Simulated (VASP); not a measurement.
# B17N18 (a cell with a defect) in VASP: a series of runs, part 2 of 2

VASP 6.6.1.

## (3) Single point, PBE

File INCAR:

```
PREC = Accurate ; ENCUT = 520
EDIFF = 1E-6 ; ISMEAR = -1
SIGMA = 0.01 ; LREAL = Auto
LASPH = True ; NELM = 120
ALGO = Normal ; ISIF = 2
LWAVE = False ; LCHARG = False
GGA = PE ; NBANDS = 94
NELECT = 144.0 ; GGA_COMPAT = False
```

File KPOINTS:

```
Automatic mesh
0
Gamma
  1 1 1
  0.25 0.25 0.25
```

File POSCAR:

```
B17N18
1.0
    7.4650312800      0.0000000000      0.0000000000
   -3.7325156400      6.4649067300      0.0000000000
    0.0000000000      0.0000000000      6.4954828800
B N
17 18
Direct
    0.1064528610      0.2134562891      0.2526469595
    0.2334889210      0.1225329356      0.7204232674
    0.1038099572      0.5441213844      0.2402577343
    0.2303687542      0.4574129409      0.7598140263
    0.1038605307      0.8794966791      0.2395467787
    0.2257224991      0.7865870634      0.7413682845
    0.4416996733      0.2172087021      0.2332251548
    0.5529310016      0.1236780411      0.7329519742
    0.4405575950      0.5441756775      0.2256227947
    0.4397787380      0.8796925056      0.2397455322
    0.5502809040      0.7771555275      0.7862245339
    0.7739522057      0.2152900356      0.2413424882
    0.8918944913      0.1189067425      0.7668310566
    0.7755967722      0.5493199126      0.1415086479
    0.8943697194      0.4575988678      0.7973793628
    0.7735161732      0.8787624071      0.2474251768
    0.8969961712      0.7845112407      0.8132527015
    0.1132404222      0.2289740691      0.7447198444
    0.2168969903      0.1027668345      0.2435164605
    0.1102971315      0.5634089016      0.7352855959
    0.2169893431      0.4354262355      0.2511283657
    0.1110255352      0.8950047142      0.7440056558
    0.2165396905      0.7687363805      0.2358060252
    0.4456629892      0.2244253569      0.6846345502
    0.5502857076      0.1019213467      0.2342888170
    0.4378053934      0.5653155030      0.8114263554
    0.5493744781      0.4347321806      0.2101146328
    0.4483836607      0.8969813861      0.7460112034
    0.5502171079      0.7688240848      0.2440455974
    0.7801712549      0.2322567150      0.7704307890
    0.8834636714      0.1027700828      0.2610384834
    0.8194415069      0.5794457919      0.9004874785
    0.8840901492      0.4342981449      0.2246876833
    0.7808069658      0.8944834383      0.7964397868
    0.8835559315      0.7703473860      0.2347914740
```

Potentials or basis: VASP PAW PBE potentials, release 64 (B, N).

Started as:

```bash
> cat potpaw_PBE.64/B/POTCAR potpaw_PBE.64/N/POTCAR > POTCAR
> mpirun -np 1 vasp_std > vasp.out
```

OUTCAR:

```text
PREC = Accurate
   ENCUT = 520
   EDIFF = 1E-6
   ISMEAR = -1
   LREAL = Auto
   LASPH = True
   NELM = 120
   ISIF = 2
   GGA = PE
   NELECT = 144.0

 ion  position               nearest neighbor table
   1  0.106  0.213  0.253-  19 1.43  21 1.44  31 1.44
   2  0.233  0.123  0.720-  24 1.39  18 1.47  22 1.48
   3  0.104  0.544  0.240-  33 1.42  21 1.44  23 1.45
   4  0.230  0.457  0.760-  26 1.38  20 1.47  18 1.48
   5  0.104  0.879  0.240-  35 1.42  19 1.44  23 1.44
   6  0.226  0.787  0.741-  28 1.44  22 1.44  20 1.44
   7  0.442  0.217  0.233-  27 1.41  25 1.45  19 1.45
   8  0.553  0.124  0.733-  24 1.38  28 1.47  30 1.49
   9  0.441  0.544  0.226-  27 1.41  21 1.45  29 1.46
  10  0.440  0.880  0.240-  29 1.43  25 1.44  23 1.44
  11  0.550  0.777  0.786-  26 1.38  28 1.46  34 1.49
  12  0.774  0.215  0.241-  33 1.42  31 1.44  25 1.45
  13  0.892  0.119  0.767-  18 1.44  30 1.46  34 1.46
  14  0.776  0.549  0.142-  27 1.53  33 1.54  35 1.55  32 1.59
  15  0.894  0.458  0.797-  32 1.45  20 1.45  30 1.47
  16  0.774  0.879  0.247-  35 1.41  29 1.44  31 1.45
  17  0.897  0.785  0.813-  32 1.45  22 1.46  34 1.47
  18  0.113  0.229  0.745-  13 1.44   2 1.47   4 1.48
  19  0.217  0.103  0.244-   1 1.43   5 1.44   7 1.45
  20  0.110  0.563  0.735-   6 1.44  15 1.45   4 1.47
  21  0.217  0.435  0.251-   1 1.44   3 1.44   9 1.45
  22  0.111  0.895  0.744-   6 1.44  17 1.46   2 1.48
  23  0.217  0.769  0.236-  10 1.44   5 1.44   3 1.45
  24  0.446  0.224  0.685-   8 1.38   2 1.39
  25  0.550  0.102  0.234-  10 1.44  12 1.45   7 1.45
  26  0.438  0.565  0.811-  11 1.38   4 1.38
  27  0.549  0.435  0.210-   7 1.41   9 1.41  14 1.53
  28  0.448  0.897  0.746-   6 1.44  11 1.46   8 1.47
  29  0.550  0.769  0.244-  10 1.43  16 1.44   9 1.46
  30  0.780  0.232  0.770-  13 1.46  15 1.47   8 1.49
  31  0.883  0.103  0.261-  12 1.44   1 1.44  16 1.45
  32  0.819  0.579  0.900-  15 1.45  17 1.45  14 1.59
  33  0.884  0.434  0.225-  12 1.42   3 1.42  14 1.54
  34  0.781  0.894  0.796-  13 1.46  17 1.47  11 1.49
  35  0.884  0.770  0.235-  16 1.41   5 1.42  14 1.55

[... 201 lines left out ...]
   IMIX   =      4    mixing-type and parameters
     AMIX     =   0.40;   BMIX     =  1.00
     AMIX_MAG =   1.60;   BMIX_MAG =  1.00
  volume/ion in A,a.u.               =       8.96        60.44
  Fermi-wavevector in a.u.,A,eV,Ry     =   1.263166  2.387038 21.709310  1.595589
  Thomas-Fermi vector in A             =   2.396537
   LORBIT       =      0    0 simple, 1 ext, 2 COOP (PROOUT), +10 PAW based schemes
   GGA     = PE    functional components
[... 5 lines left out ...]
 non-spin polarized calculation
  energy-cutoff  :      520.00
  volume of cell :      313.48
 maximum number of plane-waves:      8452
   NGX = 27   NGY = 27   NGZ = 25

 number of electron     143.9999995 magnetization

 Free energy of the ion-electron system (eV)
  ---------------------------------------------------
  ext. energy  EPLUGINS =         0.00000000
  ---------------------------------------------------
  free energy    TOTEN  =      -289.00848810 eV

  energy without entropy =     -289.00848810  energy(sigma->0) =     -289.00848810

 E-fermi :   4.8150     XC(G=0): -10.2909

 val. band max:        4.5524513982   @ k =   0.5000   0.2500   0.2500
 cond. band min:       6.5519599352   @ k =  -0.2500  -0.2500   0.2500
 fundamental gap:      1.9995085370
 Fermi energy:         4.8149665639

 k-point     1 :       0.2500    0.2500    0.2500
  band No.  band energies     occupation
      1     -15.6345      2.00000
      2     -15.1808      2.00000
      3     -14.9680      2.00000
      4     -14.4515      2.00000
      5     -14.0276      2.00000
      6     -13.7281      2.00000
[... 511 lines left out ...]
     83       9.2255      0.00000
     84       9.4568      0.00000
 [bands above 84 left out]

------------------------ aborting loop because EDIFF is reached ----------------------------------------

  FORCE on cell =-STRESS in cart. coord.  units (eV):
  Direction    XX          YY          ZZ          XY          YZ          ZX
  --------------------------------------------------------------------------------------
  -------------------------------------------------------------------------------------
  Total       36.7425745     36.9710172     28.5391905     -1.3163128     -0.3137607      0.0119300
  in kB      187.7910232    188.9585917    145.8635887     -6.7276648     -1.6036285      0.0609740
  external PRESSURE =     174.2044012 kB  Pullay stress =       0.0000000 kB

 VOLUME and BASIS-vectors are now :
 -----------------------------------------------------------------------------
  energy-cutoff  :      520.00
  volume of cell :      313.48
      direct lattice vectors                 reciprocal lattice vectors
     7.465031280  0.000000000  0.000000000     0.133957912  0.077340636  0.000000000
    -3.732515640  6.464906730  0.000000000     0.000000000  0.154681273  0.000000000
     0.000000000  0.000000000  6.495482880     0.000000000  0.000000000  0.153953142

 POSITION                                       TOTAL-FORCE (eV/Angst)
 -----------------------------------------------------------------------------------
     -0.00206      1.37997      1.64106        -0.146582      0.081703      0.005224
      1.28565      0.79216      4.67950         0.031727     -0.034404      0.019091
     -1.25600      3.51769      1.56059        -0.189399      0.150730     -0.025209
      0.01241      2.95713      4.93536         0.216159     -0.146849      0.019340
     -2.50741      5.68586      1.55597        -0.148643      0.138952      0.031445
     -1.25092      5.08521      4.81554         0.100750     -0.108366     -0.036595
[... 27 lines left out ...]
      2.49008      5.78275      5.17326         0.025602      0.160275     -0.073187
      3.72044      4.98022      1.52508         0.156826     -0.081051     -0.052625
 -----------------------------------------------------------------------------------
    total drift:                               -0.003270      0.000012      0.001229

  FREE ENERGIE OF THE ION-ELECTRON SYSTEM (eV)
  ---------------------------------------------------
  free  energy   TOTEN  =      -289.0084880995 eV

  energy  without entropy=     -289.0084880995  energy(sigma->0) =     -289.00848810
```

OSZICAR:

```text
N       E                     dE             d eps       ncg     rms          rms(c)
DAV:   1     0.765324270944E+03    0.76532E+03   -0.74561E+04  1128   0.144E+03
DAV:   2    -0.258554120585E+03   -0.10239E+04   -0.96662E+03  1418   0.335E+02
DAV:   3    -0.324527914260E+03   -0.65974E+02   -0.65372E+02  1344   0.887E+01
DAV:   4    -0.325811473353E+03   -0.12836E+01   -0.12805E+01  1352   0.130E+01
DAV:   5    -0.325843995125E+03   -0.32522E-01   -0.32498E-01  1344   0.195E+00    0.347E+01
DAV:   6    -0.292346560976E+03    0.33497E+02   -0.95227E+01  1248   0.296E+01    0.152E+01
DAV:   7    -0.289786604366E+03    0.25600E+01   -0.53992E+00  1328   0.795E+00    0.952E+00
DAV:   8    -0.289008225753E+03    0.77838E+00   -0.26511E+00  1288   0.536E+00    0.131E+00
DAV:   9    -0.288999211541E+03    0.90142E-02   -0.20260E-01  1320   0.179E+00    0.750E-01
DAV:  10    -0.289004871759E+03   -0.56602E-02   -0.29184E-02  1352   0.598E-01    0.339E-01
DAV:  11    -0.289007272059E+03   -0.24003E-02   -0.39757E-03  1272   0.261E-01    0.118E-01
DAV:  12    -0.289008290083E+03   -0.10180E-02   -0.13108E-03  1296   0.142E-01    0.564E-02
DAV:  13    -0.289008434330E+03   -0.14425E-03   -0.20024E-04  1296   0.574E-02    0.265E-02
DAV:  14    -0.289008482515E+03   -0.48185E-04   -0.50182E-05  1240   0.274E-02    0.712E-03
DAV:  15    -0.289008487741E+03   -0.52259E-05   -0.73559E-06  1304   0.979E-03    0.294E-03
DAV:  16    -0.289008488100E+03   -0.35894E-06   -0.58625E-07   856   0.327E-03
   1 F= -.28900849E+03 E0= -.28900849E+03  d E =-.561041E-12
```

It took 7 min on 1 thread of Intel Xeon 8481C, shared host; peak memory 0.42 GiB.

Results:

- Free energy: -289.0085 eV
- Largest force: 0.282 eV/Å

Forces in eV/Å, atoms in the order of the input:
```
B   -0.147  0.082  0.005
B    0.032 -0.034  0.019
B   -0.189  0.151 -0.025
B    0.216 -0.147  0.019
B   -0.149  0.139  0.031
B    0.101 -0.108 -0.037
B   -0.186  0.075  0.056
B    0.019 -0.193  0.002
B   -0.148  0.072  0.019
B   -0.169  0.105 -0.013
B    0.118 -0.231  0.109
B   -0.213  0.090 -0.038
B    0.086 -0.176 -0.025
B   -0.108  0.066 -0.033
B    0.107 -0.052 -0.033
B   -0.142  0.125  0.020
B    0.032  0.009 -0.007
N   -0.088  0.124  0.015
N    0.186 -0.130  0.050
N   -0.170  0.130  0.045
N    0.203 -0.111 -0.038
N   -0.085  0.024  0.000
N    0.139 -0.097  0.003
N   -0.005  0.058 -0.028
N    0.162 -0.075 -0.001
N   -0.075  0.120 -0.095
N    0.129 -0.103 -0.030
N   -0.147  0.209 -0.034
N    0.129 -0.080 -0.003
N   -0.096  0.121  0.091
N    0.190 -0.148 -0.023
N   -0.036 -0.005  0.018
N    0.122 -0.090  0.086
N    0.026  0.160 -0.073
N    0.157 -0.081 -0.053
```

Levels at points of the mesh, in eV from the Fermi level:
```csv
k point,band 70,band 71,band 72,band 73,band 74,band 75
"(0.25, 0.25, 0.25)",-1.88,-1.44,-0.32,1.77,1.92,2.14
```

Caveat: the cell carries a net charge on a neutralising background, which shifts energy and pressure; the cell is charged against a uniform background, so pressure and absolute levels hang on convention.
